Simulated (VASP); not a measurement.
# AlGa3O6 (R3) in VASP: single point with r2SCAN

Aim: the single point of AlGa3O6 with r2SCAN.

All numbers are computed with VASP 6.6.1; they aren't measurements. Logs are shortened: lines on timing, memory, paths and dates and some standing lists are left out, and cuts for length are marked.

### Step 1. The cell of the first run

It takes space group R3 (No. 146, trigonal). Conventional cell: a = 4.929 Å, b = 4.929 Å, c = 13.325 Å, α = 90.00°, β = 90.00°, γ = 120.00°. Al (site symmetry 3) has 6 O at 1.88 to 1.97 Å within 2.5 Å. Ga (site symmetry 3) has 6 O at 1.92 to 2.09 Å within 2.5 Å. Ga (site symmetry 3) has 6 O at 1.92 to 2.08 Å within 2.5 Å. Within 2.5 Å of Ga (site symmetry 3) lie 6 O at 1.92 to 2.07 Å. O (site symmetry 1) has 3 Ga at 1.92 to 2.09 Å and 1 Al at 1.97 Å and 12 O at 2.55 to 3.03 Å within 3.1 Å. O (site symmetry 1) has 1 Al at 1.88 Å and 3 Ga at 1.92 to 2.08 Å within 2.5 Å.

### Step 2. Single point, r2SCAN

The input, POSCAR:

```
AlGa3O6
1.0
    2.4643179219      1.4227746139      4.4417557903
   -2.4643179219      1.4227746139      4.4417557903
    0.0000000000     -2.8455492328      4.4417557887
Al Ga O
1 3 6
Direct
    0.8504135176      0.8504135176      0.8504135176
    0.6414783119      0.6414783119      0.6414783119
    0.3552449197      0.3552449197      0.3552449197
    0.1453192822      0.1453192822      0.1453192822
    0.7486727104      0.4557691482      0.0534373152
    0.9468615796      0.2363182241      0.5664849912
    0.0534373152      0.7486727104      0.4557691482
    0.4557691482      0.0534373152      0.7486727104
    0.5664849912      0.9468615796      0.2363182241
    0.2363182241      0.5664849912      0.9468615796
```

The input, INCAR.step1:

```
SYSTEM = AlGa3O6
  PREC = Accurate
  ENCUT = 520
  ISMEAR = 0
  SIGMA = 0.01
  LREAL = .FALSE.
  LASPH = .TRUE.
  NELM = 60
  NBANDS = 50
  GGA = PE
  ALGO = Normal
  EDIFF = 1E-4
  LWAVE = .TRUE.
  LCHARG = .FALSE.
```

The input, INCAR.step2:

```
SYSTEM = AlGa3O6
  PREC = Accurate
  ENCUT = 520
  EDIFF = 1E-6
  ISMEAR = 0
  SIGMA = 0.01
  LREAL = .FALSE.
  LASPH = .TRUE.
  NELM = 60
  ALGO = Normal
  ISIF = 2
  LWAVE = .FALSE.
  LCHARG = .FALSE.
  METAGGA = R2SCAN
  LMIXTAU = .TRUE.
  NBANDS = 50
  ISTART = 1
```

The input, KPOINTS:

```
regular mesh
0
G
  6 6 6
  0 0 0
```

Potentials or basis: VASP PAW PBE potentials, release 64 (Al, Ga_d, O).

Launch:

```console
$ cat potpaw_PBE.64/Al/POTCAR potpaw_PBE.64/Ga_d/POTCAR potpaw_PBE.64/O/POTCAR > POTCAR
$ cp INCAR.step1 INCAR
$ mpirun -np 1 vasp_std > vasp.out
$ cp INCAR.step2 INCAR
$ mpirun -np 1 vasp_std > vasp.out
```

OUTCAR:

```text
SYSTEM = AlGa3O6
   PREC = Accurate
   ENCUT = 520
   EDIFF = 1E-6
   ISMEAR = 0
   LREAL = .FALSE.
   LASPH = .TRUE.
   NELM = 60
   ISIF = 2
   METAGGA = R2SCAN
   ISTART = 1

 ion  position               nearest neighbor table
   1  0.850  0.850  0.850-   6 1.88   9 1.88  10 1.88   5 1.97   7 1.97   8 1.97   2 2.78   4 2.89
                             4 2.89   4 2.89
   2  0.641  0.641  0.641-  10 1.92   9 1.92   6 1.92   7 2.09   5 2.09   8 2.09   1 2.78   3 2.91
                             3 2.91   3 2.91
   3  0.355  0.355  0.355-   5 1.92   8 1.92   7 1.92   6 2.08  10 2.08   9 2.08   4 2.80   2 2.91
                             2 2.91   2 2.91
   4  0.145  0.145  0.145-   7 1.92   8 1.92   5 1.92  10 2.07   6 2.07   9 2.07   3 2.80   1 2.89
                             1 2.89   1 2.89
   5  0.749  0.456  0.053-   4 1.92   3 1.92   1 1.97   2 2.09
   6  0.947  0.236  0.566-   1 1.88   2 1.92   4 2.07   3 2.08
   7  0.053  0.749  0.456-   4 1.92   3 1.92   1 1.97   2 2.09
   8  0.456  0.053  0.749-   4 1.92   3 1.92   1 1.97   2 2.09
   9  0.566  0.947  0.236-   1 1.88   2 1.92   4 2.07   3 2.08
  10  0.236  0.566  0.947-   1 1.88   2 1.92   4 2.07   3 2.08

  LATTYP: Found a trigonal (rhomboedric) cell.
 ALAT       =     5.2750682387
 COS(alpha) =     0.5635170313

  Lattice vectors:

 A1 = (   2.4643179219,   1.4227746139,   4.4417557903)
 A2 = (  -2.4643179219,   1.4227746139,   4.4417557903)
 A3 = (   0.0000000000,  -2.8455492328,   4.4417557887)

Analysis of symmetry for initial positions (statically):
=====================================================================
 Subroutine PRICEL returns:
 Original cell was already a primitive cell.

 Routine SETGRP: Setting up the symmetry group for a
 trigonal (rhombohedral) supercell.

 Subroutine GETGRP returns: Found  3 space group operations
 (whereof  3 operations were pure point group operations)
 out of a pool of 12 trial point group operations.

The static configuration has the point symmetry C_3 .

Analysis of symmetry for dynamics (positions and initial velocities):
=====================================================================
 Subroutine PRICEL returns:
 Original cell was already a primitive cell.

 Routine SETGRP: Setting up the symmetry group for a
 trigonal (rhombohedral) supercell.

 Subroutine GETGRP returns: Found  3 space group operations
 (whereof  3 operations were pure point group operations)
[... 124 lines left out ...]
   ISIF   =      2    stress and relaxation
   ISYM   =      2    0-nonsym 1-usesym 2-fastsym
   POTIM  = 0.5000    time-step for ionic-motion
   TEBEG  =    0.0;   TEEND  =   0.0 temperature during run
   PSTRESS=    0.0 pullay stress
   NELECT =      78.0000    total number of electrons
   NUPDOWN=      -1.0000    fix difference up-down
   EMIN   =  10.00;   EMAX   =-10.00  energy-range for DOS
   EFERMI =   0.00;   METHOD = LEGACY
   ISMEAR =     0;   SIGMA  =   0.01  broadening in eV -4-tet -1-fermi 0-gaus
   EFERMI_NEDOS =   21; number of points for ismear=-14 and -15
   IALGO  =     38    algorithm
   IMIX   =      4    mixing-type and parameters
     AMIX     =   0.40;   BMIX     =  1.00
     AMIX_MAG =   1.60;   BMIX_MAG =  1.00
  volume/ion in A,a.u.               =       9.34        63.06
  Fermi-wavevector in a.u.,A,eV,Ry     =   1.541441  2.912900 32.327972  2.376039
  Thomas-Fermi vector in A             =   2.647386
   LORBIT       =      0    0 simple, 1 ext, 2 COOP (PROOUT), +10 PAW based schemes
   METAGGA = R2SCAN    functional components
   LHFCALC =     F    Hartree Fock is set to
   AEXX    =    0.0000 exact exchange contribution
   IVDW    =     0    specifies the selected vdW correction
   LEPSILON=     F    determine dielectric tensor
   LRPA    =     F    only Hartree local field effects (RPA)
 non-spin polarized calculation
 Gauss-broadening in eV      SIGMA  =   0.01
  energy-cutoff  :      520.00
  volume of cell :       93.44
 maximum number of plane-waves:      2534
   NGX = 19   NGY = 19   NGZ = 19

 number of electron      77.9999988 magnetization

 Free energy of the ion-electron system (eV)
  ---------------------------------------------------
  ext. energy  EPLUGINS =         0.00000000
  ---------------------------------------------------
  free energy    TOTEN  =      -100.75289194 eV

  energy without entropy =     -100.75289194  energy(sigma->0) =     -100.75289194

 E-fermi :   4.6086     XC(G=0): -12.9591

 val. band max:        4.5458867023   @ k =  -0.1667   0.1667   0.0000
 cond. band min:       8.7408807245   @ k =   0.0000   0.0000   0.0000
 fundamental gap:      4.1949940222
 Fermi energy:         4.6085807443

 k-point     1 :       0.0000    0.0000    0.0000
  band No.  band energies     occupation
      1     -15.4847      2.00000
      2     -13.4216      2.00000
      3     -13.4216      2.00000
      4     -13.4203      2.00000
      5     -13.1992      2.00000
      6     -13.1992      2.00000
[... 1261 lines left out ...]
     49      18.0682      0.00000
     50      18.3531      0.00000

 [... further k-points ...]

------------------------ aborting loop because EDIFF is reached ----------------------------------------

  FORCE on cell =-STRESS in cart. coord.  units (eV):
  Direction    XX          YY          ZZ          XY          YZ          ZX
  --------------------------------------------------------------------------------------
  -------------------------------------------------------------------------------------
  Total        0.8897198      0.8897198      0.6127018     -0.0000245      0.0000000      0.0000000
  in kB       15.2554517     15.2554517     10.5056021     -0.0004200      0.0000000      0.0000000
  external PRESSURE =      13.6721685 kB  Pullay stress =       0.0000000 kB

 VOLUME and BASIS-vectors are now :
 -----------------------------------------------------------------------------
  energy-cutoff  :      520.00
  volume of cell :       93.44
      direct lattice vectors                 reciprocal lattice vectors
     2.464317922  1.422774614  4.441755790     0.202895899  0.117142002  0.075045399
    -2.464317922  1.422774614  4.441755790    -0.202895899  0.117142002  0.075045399
     0.000000000 -2.845549233  4.441755789     0.000000000 -0.234284004  0.075045398

 POSITION                                       TOTAL-FORCE (eV/Angst)
 -----------------------------------------------------------------------------------
      0.00000     -0.00000     11.33199         0.000000      0.000000     -0.020397
      0.00000     -0.00000      8.54787         0.000000     -0.000000      0.046885
      0.00000     -0.00000      4.73373         0.000000      0.000000     -0.029902
      0.00000     -0.00000      1.93642         0.000000     -0.000000      0.024448
      0.72181      1.56159      5.58719        -0.047823      0.073957      0.041195
      1.75100      0.07144      7.77158         0.072472     -0.060068     -0.048207
     -1.71328     -0.15569      5.58719        -0.040137     -0.078394      0.041195
      0.99147     -1.40590      5.58719         0.087960      0.004438      0.041195
     -0.93737      1.48070      7.77158         0.015784      0.092796     -0.048207
     -0.81364     -1.55213      7.77158        -0.088256     -0.032729     -0.048207
 -----------------------------------------------------------------------------------
    total drift:                                0.000000      0.000000     -0.004685

  FREE ENERGIE OF THE ION-ELECTRON SYSTEM (eV)
  ---------------------------------------------------
  free  energy   TOTEN  =      -100.7528919417 eV

  energy  without entropy=     -100.7528919417  energy(sigma->0) =     -100.75289194
```

OUTCAR.step1:

```text
SYSTEM = AlGa3O6
   PREC = Accurate
   ENCUT = 520
   ISMEAR = 0
   LREAL = .FALSE.
   LASPH = .TRUE.
   NELM = 60
[... 1528 lines left out ...]
      0.99147     -1.40590      5.58719         0.112967      0.011012      0.088831
     -0.93737      1.48070      7.77158         0.086858      0.160797     -0.056662
     -0.81364     -1.55213      7.77158        -0.182683     -0.005177     -0.056662
 -----------------------------------------------------------------------------------
    total drift:                               -0.000000      0.000000      0.001572

  FREE ENERGIE OF THE ION-ELECTRON SYSTEM (eV)
  ---------------------------------------------------
  free  energy   TOTEN  =       -63.0598224549 eV

  energy  without entropy=      -63.0598224549  energy(sigma->0) =      -63.05982245
```

OSZICAR.step1:

```text
N       E                     dE             d eps       ncg     rms          rms(c)
DAV:   1     0.994242301058E+03    0.99424E+03   -0.35799E+04  4794   0.273E+03
DAV:   2     0.123761697279E+03   -0.87048E+03   -0.80724E+03  4192   0.719E+02
DAV:   3    -0.590142621350E+02   -0.18278E+03   -0.17700E+03  4614   0.232E+02
DAV:   4    -0.713884493609E+02   -0.12374E+02   -0.12250E+02  5082   0.663E+01
DAV:   5    -0.717914894773E+02   -0.40304E+00   -0.40248E+00  5384   0.120E+01    0.174E+01
DAV:   6    -0.629313362132E+02    0.88602E+01   -0.28090E+01  7328   0.631E+01    0.473E+00
DAV:   7    -0.630924791675E+02   -0.16114E+00   -0.29123E+00  4744   0.950E+00    0.331E+00
DAV:   8    -0.630863131735E+02    0.61660E-02   -0.46107E-01  6088   0.691E+00    0.116E+00
DAV:   9    -0.630589233865E+02    0.27390E-01   -0.11507E-01  6376   0.523E+00    0.223E-01
DAV:  10    -0.630596045982E+02   -0.68121E-03   -0.15118E-02  5888   0.103E+00    0.150E-01
DAV:  11    -0.630598031489E+02   -0.19855E-03   -0.22199E-03  4792   0.566E-01    0.430E-02
DAV:  12    -0.630598224549E+02   -0.19306E-04   -0.18273E-04  3456   0.284E-01
   1 F= -.63059822E+02 E0= -.63059822E+02  d E =-.537955E-20
```

Wall time 22 min (1 thread of Intel Xeon 8259CL, shared host); peak memory 0.35 GiB.

What came out:

- Free energy: -100.7529 eV
- Pressure: 1.4 GPa
- Largest force: 0.106 eV/Å
- Band gap on the k mesh: 4.20 eV (least direct gap 4.38 eV)

Forces on the atoms (eV/Å):
```
Al   0.000  0.000 -0.020
Ga   0.000  0.000  0.047
Ga   0.000  0.000 -0.030
Ga   0.000  0.000  0.024
O   -0.048  0.074  0.041
O    0.072 -0.060 -0.048
O   -0.040 -0.078  0.041
O    0.088  0.004  0.041
O    0.016  0.093 -0.048
O   -0.088 -0.033 -0.048
```

Levels at points of the mesh, in eV from the valence-band top:
| k point | band 35 | band 36 | band 37 | band 38 | band 39 | band 40 | band 41 | band 42 | band 43 | band 44 |
| --- | --- | --- | --- | --- | --- | --- | --- | --- | --- | --- |
| (0.00, 0.00, 0.00) | -0.40 | -0.40 | -0.27 | -0.18 | -0.18 | 4.20 | 7.69 | 8.36 | 10.71 | 11.38 |
| (0.50, 0.00, 0.00) | -1.11 | -1.01 | -0.92 | -0.26 | -0.17 | 7.27 | 7.51 | 7.57 | 9.59 | 10.90 |
| (0.50, 0.50, 0.00) | -1.12 | -0.90 | -0.84 | -0.37 | -0.17 | 7.53 | 7.84 | 8.41 | 9.91 | 10.16 |
| (0.50, 0.50, 0.50) | -1.52 | -0.46 | -0.46 | -0.22 | -0.22 | 6.78 | 7.25 | 8.71 | 9.89 | 10.54 |

Caveat: the PAW data sets were made with another functional, which shifts forces and pressure a little. A k mesh can miss the band edges.
